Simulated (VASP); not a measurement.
Hf6TiO16 (a cell with a defect): single point with PBE

Hf6TiO16 (a cell with a defect):

```
CELL_PARAMETERS angstrom
0.00000 5.06970 5.10173
5.29432 0.00000 5.10173
5.29432 5.06970 0.00000
ATOMIC_POSITIONS crystal
Hf 0.24638 0.00145 0.04093
Hf 0.77785 0.97611 0.48369
Hf 0.21042 0.05102 0.50799
Hf 0.71392 0.51334 0.01191
Hf 0.23755 0.50224 0.47534
Hf 0.76095 0.00384 0.95700
Ti 0.70520 0.52152 0.51477
O 0.98255 0.27293 0.10470
O 0.54898 0.81316 0.54738
O 0.44027 0.47435 0.61635
O 0.91172 0.92255 0.18312
O 0.06958 0.39767 0.39828
O 0.60786 0.89626 0.84853
O 0.36378 0.65634 0.13477
O 0.83163 0.16447 0.58446
O 0.13193 0.86232 0.41000
O 0.69238 0.33485 0.88201
O 0.41223 0.06494 0.16138
O 0.91211 0.60584 0.67771
O 0.22939 0.16197 0.72259
O 0.72736 0.64207 0.21414
O 0.07977 0.83901 0.81179
O 0.54985 0.26247 0.34663
```

| Quantity | Value |
| --- | --- |
| Program | VASP 6.6.1 |
| Task | single point |
| Functional | PBE |
| Potentials or basis | VASP PAW PBE potentials, release 64 (Hf_pv, Ti_sv, O) |
| Cutoff | 520 eV |
| k mesh | 1 × 1 × 1, shifted |
| Occupations | fermi-dirac, width 0.01 eV |
| Spin | no spin polarisation |

| Quantity | Value |
| --- | --- |
| Largest force | 0.289 eV/Å |

Forces in eV/Å, atoms in the order of the input:
```
Hf   0.212  0.069  0.142
Hf  -0.057 -0.062  0.025
Hf  -0.076 -0.037 -0.021
Hf  -0.215 -0.053  0.035
Hf  -0.065  0.059 -0.214
Hf  -0.122  0.069 -0.009
Ti   0.113 -0.022  0.186
O   -0.022 -0.116  0.061
O    0.113  0.003  0.071
O   -0.169 -0.164 -0.167
O    0.158  0.010 -0.070
O   -0.016  0.257 -0.025
O   -0.029  0.151  0.033
O    0.117 -0.036 -0.015
O   -0.011  0.126 -0.051
O    0.025  0.045  0.030
O   -0.102  0.172 -0.168
O    0.032 -0.194 -0.088
O    0.165 -0.076  0.074
O   -0.038 -0.011 -0.068
O   -0.074 -0.051 -0.042
O    0.117 -0.137  0.116
O   -0.055 -0.002  0.164
```

Levels at points of the mesh, in eV from the Fermi level:
```
           k point  band 83  band 84  band 85  band 86  band 87  band 88  band 89  band 90
(0.25, 0.25, 0.25)    -0.55    -0.48    -0.40    -0.27     2.73     2.92     3.02     4.04
```

It took 6.3 min on 1 thread of Intel Xeon 8481C, on a shared host, peak memory 0.47 GiB.

Caveat: the cell carries a net charge on a neutralising background, which shifts energy and pressure; the cell is charged against a uniform background, so pressure and absolute levels hang on convention; spin-orbit coupling is left out, which moves the levels of the heavy elements.
